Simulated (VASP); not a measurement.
# Cr5Ru (F-43m) in VASP: single point with PBE

Aim: the single point of Cr5Ru with PBE.

Everything below comes from runs of VASP 6.6.1. Logs are shortened: lines on timing, memory, paths and dates and some standing lists are left out, and cuts for length are marked.

### 1 The cell of the first run

It takes space group F-43m (No. 216, cubic). The conventional cell has a = 6.479 Å, b = 6.479 Å, c = 6.479 Å, α = 90.00°, β = 90.00°, γ = 90.00°. Within 3.0 Å of Cr (site symmetry 3m) lie 9 Cr at 2.29 to 2.69 Å and 3 Ru at 2.69 Å. Within 3.5 Å of Cr (site symmetry -43m) lie 12 Cr at 2.69 Å and 4 Ru at 2.81 Å. Within 3.5 Å of Ru (site symmetry -43m) lie 16 Cr at 2.69 to 2.81 Å.

### 2 Single point, PBE

The input, INCAR:

```
PREC = Accurate
ENCUT = 520
EDIFF = 1E-6
ISMEAR = -1
SIGMA = 0.1
LREAL = False
LASPH = True
NELM = 80
ALGO = Normal
ISIF = 2
LWAVE = False
LCHARG = False
GGA = PE
NBANDS = 46
```

The input, KPOINTS:

```
Automatic mesh
0
Gamma
  9 9 9
```

The input, POSCAR:

```
Cr5Ru
1.0
    0.0000000000      3.2395120000      3.2395120000
    3.2395120000      0.0000000000      3.2395120000
    3.2395120000      3.2395120000      0.0000000000
Cr Ru
5 1
Direct
    0.6250000000      0.6250000000      0.6250000000
    0.1250000000      0.6250000000      0.6250000000
    0.6250000000      0.6250000000      0.1250000000
    0.6250000000      0.1250000000      0.6250000000
    0.2500000000      0.2500000000      0.2500000000
    0.0000000000      0.0000000000      0.0000000000
```

Potentials or basis: VASP PAW PBE potentials, release 64 (Cr_pv, Ru_pv).

The run is started by

```console
$ cat potpaw_PBE.64/Cr_pv/POTCAR potpaw_PBE.64/Ru_pv/POTCAR > POTCAR
$ mpirun -np 1 vasp_std > vasp.out
```

OUTCAR:

```text
PREC = Accurate
   ENCUT = 520
   EDIFF = 1E-6
   ISMEAR = -1
   LREAL = False
   LASPH = True
   NELM = 80
   ISIF = 2
   GGA = PE

 ion  position               nearest neighbor table
   1  0.625  0.625  0.625-   2 2.29   3 2.29   4 2.29   3 2.29   4 2.29   2 2.29   5 2.69   6 2.69
                             5 2.69   6 2.69   5 2.69   6 2.69
   2  0.125  0.625  0.625-   1 2.29   3 2.29   4 2.29   1 2.29   3 2.29   4 2.29   6 2.69   5 2.69
                             6 2.69   5 2.69   6 2.69   5 2.69
   3  0.625  0.625  0.125-   1 2.29   1 2.29   2 2.29   4 2.29   4 2.29   2 2.29   5 2.69   5 2.69
                             6 2.69   6 2.69   5 2.69   6 2.69
   4  0.625  0.125  0.625-   1 2.29   3 2.29   1 2.29   2 2.29   3 2.29   2 2.29   6 2.69   5 2.69
                             5 2.69   6 2.69   5 2.69   6 2.69
   5  0.250  0.250  0.250-   1 2.69   1 2.69   4 2.69   1 2.69   2 2.69   4 2.69   2 2.69   2 2.69
                             3 2.69   3 2.69   3 2.69   4 2.69   6 2.81   6 2.81   6 2.81   6 2.81
   6  0.000  0.000  0.000-   1 2.69   1 2.69   4 2.69   3 2.69   2 2.69   3 2.69   1 2.69   2 2.69
                             4 2.69   2 2.69   3 2.69   4 2.69   5 2.81   5 2.81   5 2.81   5 2.81

  LATTYP: Found a face centered cubic cell.
 ALAT       =     6.4790240000

  Lattice vectors:

 A1 = (   0.0000000000,   3.2395120000,   3.2395120000)
 A2 = (   3.2395120000,   0.0000000000,   3.2395120000)
 A3 = (   3.2395120000,   3.2395120000,   0.0000000000)

Analysis of symmetry for initial positions (statically):
=====================================================================
 Subroutine PRICEL returns:
 Original cell was already a primitive cell.

 Routine SETGRP: Setting up the symmetry group for a
 face centered cubic supercell.

 Subroutine GETGRP returns: Found 24 space group operations
 (whereof 24 operations were pure point group operations)
 out of a pool of 48 trial point group operations.

The static configuration has the point symmetry T_d .

Analysis of symmetry for dynamics (positions and initial velocities):
=====================================================================
 Subroutine PRICEL returns:
 Original cell was already a primitive cell.

 Routine SETGRP: Setting up the symmetry group for a
 face centered cubic supercell.

 Subroutine GETGRP returns: Found 24 space group operations
 (whereof 24 operations were pure point group operations)
 out of a pool of 48 trial point group operations.

The dynamic configuration has the point symmetry T_d .

 Subroutine INISYM returns: Found 24 space group operations
 (whereof 24 operations are pure point group operations),
 and found     1 'primitive' translations

----------------------------------------------------------------------------------------

                                     Primitive cell

  volume of cell :      67.9937

  direct lattice vectors                    reciprocal lattice vectors
     0.000000000  3.239512000  3.239512000    -0.154344235  0.154344235  0.154344235
     3.239512000  0.000000000  3.239512000     0.154344235 -0.154344235  0.154344235
     3.239512000  3.239512000  0.000000000     0.154344235  0.154344235 -0.154344235

  length of vectors
     4.581361806  4.581361806  4.581361806     0.267332056  0.267332056  0.267332056

  position of ions in fractional coordinates (direct lattice)
     0.625000000  0.625000000  0.625000000
     0.125000000  0.625000000  0.625000000
     0.625000000  0.625000000  0.125000000
     0.625000000  0.125000000  0.625000000
     0.250000000  0.250000000  0.250000000
     0.000000000  0.000000000  0.000000000

  ion indices of the primitive-cell ions
   primitive index   ion index
                 1           1
                 2           2
                 3           3
                 4           4
                 5           5
                 6           6

----------------------------------------------------------------------------------------

 KPOINTS: Automatic mesh

Automatic generation of k-mesh.
 Grid dimensions read from file:
 generate k-points for:    9    9    9

 Generating k-lattice:

  Cartesian coordinates                     Fractional coordinates (reciprocal lattice)
    -0.017149359  0.017149359  0.017149359     0.111111111  0.000000000  0.000000000
     0.017149359 -0.017149359  0.017149359     0.000000000  0.111111111  0.000000000
     0.017149359  0.017149359 -0.017149359     0.000000000  0.000000000  0.111111111

  Length of vectors
     0.029703562  0.029703562  0.029703562

  Shift w.r.t. Gamma in fractional coordinates (k-lattice)
     0.000000000  0.000000000  0.000000000

 Subroutine IBZKPT returns following result:
 ===========================================

 Found     35 irreducible k-points:

 Following reciprocal coordinates:
            Coordinates               Weight
  0.000000  0.000000  0.000000      1.000000
  0.111111  0.000000  0.000000      8.000000
  0.222222  0.000000  0.000000      8.000000
  0.333333  0.000000  0.000000      8.000000
  0.444444  0.000000  0.000000      8.000000
  0.111111  0.111111  0.000000      6.000000
[... 16 lines left out ...]
 -0.333333  0.333333  0.000000     12.000000
  0.444444  0.444444  0.000000      6.000000
 [... further k-points ...]
   k-points           NKPTS =     35   k-points in BZ     NKDIM =     35   number of bands    NBANDS=     46
   number of dos      NEDOS =    301   number of ions     NIONS =      6
   total plane-waves  NPLWV =  46656
   dimension x,y,z NGX =    36 NGY =   36 NGZ =   36
   dimension x,y,z NGXF=    72 NGYF=   72 NGZF=   72
   ions per type =               5   1
   NGX,Y,Z   is equivalent  to a cutoff of  13.06, 13.06, 13.06 a.u.
   NGXF,Y,Z  is equivalent  to a cutoff of  26.13, 26.13, 26.13 a.u.
 SYSTEM =  unknown system
   PREC   = accura    normal or accurate (medium, high low for compatibility)
   ISTART =      0    job   : 0-new  1-cont  2-samecut
   ICHARG =      2    charge: 1-file 2-atom 10-const
   ISPIN  =      1    spin polarized calculation?
   LNONCOLLINEAR =      F non collinear calculations
   LSORBIT =      F    spin-orbit coupling
   LASPH  =      T    aspherical Exc in radial PAW
   ENCUT  =  520.0 eV  38.22 Ry    6.18 a.u.   8.52  8.52  8.52*2*pi/ulx,y,z
   NELM   =     80;   NELMIN=  2; NELMDL= -5     # of ELM steps
   EDIFF  = 0.1E-05   stopping-criterion for ELM
   LREAL  =      F    real-space projection
   EDIFFG = 0.1E-04   stopping-criterion for IOM
   NSW    =      0    number of steps for IOM
   IBRION =     -1    ionic relax: 0-MD 1-quasi-New 2-CG
   NFREE  =      0    steps in history (QN), initial steepest desc. (CG)
   ISIF   =      2    stress and relaxation
   ISYM   =      2    0-nonsym 1-usesym 2-fastsym
   POTIM  = 0.5000    time-step for ionic-motion
   TEBEG  =    0.0;   TEEND  =   0.0 temperature during run
   PSTRESS=    0.0 pullay stress
   NELECT =      74.0000    total number of electrons
   NUPDOWN=      -1.0000    fix difference up-down
   EMIN   =  10.00;   EMAX   =-10.00  energy-range for DOS
   EFERMI =   0.00;   METHOD = LEGACY
   ISMEAR =    -1;   SIGMA  =   0.10  broadening in eV -4-tet -1-fermi 0-gaus
   EFERMI_NEDOS =   21; number of points for ismear=-14 and -15
   IALGO  =     38    algorithm
   IMIX   =      4    mixing-type and parameters
     AMIX     =   0.40;   BMIX     =  1.00
     AMIX_MAG =   1.60;   BMIX_MAG =  1.00
  volume/ion in A,a.u.               =      11.33        76.47
  Fermi-wavevector in a.u.,A,eV,Ry     =   1.683950  3.182204 38.581864  2.835687
  Thomas-Fermi vector in A             =   2.767059
   LORBIT       =      0    0 simple, 1 ext, 2 COOP (PROOUT), +10 PAW based schemes
   GGA     = PE    functional components
   LHFCALC =     F    Hartree Fock is set to
   AEXX    =    0.0000 exact exchange contribution
   IVDW    =     0    specifies the selected vdW correction
   LEPSILON=     F    determine dielectric tensor
   LRPA    =     F    only Hartree local field effects (RPA)
 non-spin polarized calculation
  energy-cutoff  :      520.00
  volume of cell :       67.99
 maximum number of plane-waves:      1853
 NGX is ok and might be reduce to    36
   NGX = 17   NGY = 17   NGZ = 17

 number of electron      74.0000048 magnetization

 Free energy of the ion-electron system (eV)
  ---------------------------------------------------
  ext. energy  EPLUGINS =         0.00000000
  ---------------------------------------------------
  free energy    TOTEN  =       -55.59026404 eV

  energy without entropy =      -55.33484487  energy(sigma->0) =      -55.46255446

 E-fermi :  11.8324     XC(G=0): -14.0122

 val. band max:       11.8308218139   @ k =  -0.1111   0.1111   0.0000
 cond. band min:      11.8500017951   @ k =   0.2222   0.1111   0.0000
 fundamental gap:      0.0191799812
 Fermi energy:        11.8324419221

 k-point     1 :       0.0000    0.0000    0.0000
  band No.  band energies     occupation
      1     -32.3512      2.00000
      2     -31.6019      2.00000
      3     -31.6019      2.00000
      4     -31.6019      2.00000
      5     -31.2715      2.00000
      6     -31.2715      2.00000
[... 38 lines left out ...]
     45      14.3530      0.00000
     46      14.3530      0.00000

 k-point     2 :       0.1111    0.0000    0.0000
  band No.  band energies     occupation
      1     -32.3165      2.00000
      2     -31.5901      2.00000
      3     -31.5860      2.00000
      4     -31.5860      2.00000
      5     -31.2781      2.00000
      6     -31.2781      2.00000
[... 38 lines left out ...]
     45      14.2318      0.00000
     46      14.2318      0.00000

 k-point     3 :       0.2222    0.0000    0.0000
  band No.  band energies     occupation
      1     -32.2247      2.00000
      2     -31.5494      2.00000
      3     -31.5494      2.00000
      4     -31.5463      2.00000
      5     -31.2780      2.00000
      6     -31.2780      2.00000
[... 1018 lines left out ...]
     45      13.6652      0.00000
     46      13.8660      0.00000

 k-point    24 :       0.4444    0.4444    0.0000
  band No.  band energies     occupation
      1     -31.7615      2.00000
      2     -31.6152      2.00000
      3     -31.3401      2.00000
      4     -31.3401      2.00000
      5     -31.2819      2.00000
      6     -31.0999      2.00000
[... 38 lines left out ...]
     45      13.2969      0.00000
     46      13.7242      0.00000

 [... further k-points ...]

------------------------ aborting loop because EDIFF is reached ----------------------------------------

  FORCE on cell =-STRESS in cart. coord.  units (eV):
  Direction    XX          YY          ZZ          XY          YZ          ZX
  --------------------------------------------------------------------------------------
  -------------------------------------------------------------------------------------
  Total        9.1940221      9.1940221      9.1940221      0.0000000      0.0000000      0.0000000
  in kB      216.6443418    216.6443418    216.6443418      0.0000000      0.0000000      0.0000000
  external PRESSURE =     216.6443418 kB  Pullay stress =       0.0000000 kB

 VOLUME and BASIS-vectors are now :
 -----------------------------------------------------------------------------
  energy-cutoff  :      520.00
  volume of cell :       67.99
      direct lattice vectors                 reciprocal lattice vectors
     0.000000000  3.239512000  3.239512000    -0.154344235  0.154344235  0.154344235
     3.239512000  0.000000000  3.239512000     0.154344235 -0.154344235  0.154344235
     3.239512000  3.239512000  0.000000000     0.154344235  0.154344235 -0.154344235

 POSITION                                       TOTAL-FORCE (eV/Angst)
 -----------------------------------------------------------------------------------
      4.04939      4.04939      4.04939        -0.355709     -0.355709     -0.355709
      4.04939      2.42963      2.42963        -0.355709      0.355709      0.355709
      2.42963      2.42963      4.04939         0.355709      0.355709     -0.355709
      2.42963      4.04939      2.42963         0.355709     -0.355709      0.355709
      1.61976      1.61976      1.61976         0.000000     -0.000000      0.000000
      0.00000      0.00000      0.00000         0.000000      0.000000      0.000000
 -----------------------------------------------------------------------------------
    total drift:                                0.000000      0.000000      0.000000

  FREE ENERGIE OF THE ION-ELECTRON SYSTEM (eV)
  ---------------------------------------------------
  free  energy   TOTEN  =       -55.5902640416 eV

  energy  without entropy=      -55.3348448736  energy(sigma->0) =      -55.46255446
```

It took 2.5 min on 1 thread of Intel Xeon Platinum 8259CL at 2.50GHz (Skylake/Cascade Lake), shared host; peak memory 0.25 GiB.

What came out:

```yaml
Free_energy: -55.5903 eV
Pressure: 21.7 GPa
Band_gap_on_the_k_mesh: zero (bands 37 and 38 overlap by 0.33 eV)
```

Levels at points of the mesh, in eV from the Fermi level:
```tsv
k point	band 33	band 34	band 35	band 36	band 37	band 38	band 39	band 40	band 41	band 42
(0.00, 0.00, 0.00)	-1.55	-0.27	-0.27	-0.27	0.10	0.10	1.38	1.38	1.38	2.13
```

Caveat: the cell stands under pressure; the run has no spin polarisation. Spin polarisation is off, so any magnetic state and its effect on volume and gap are missing.
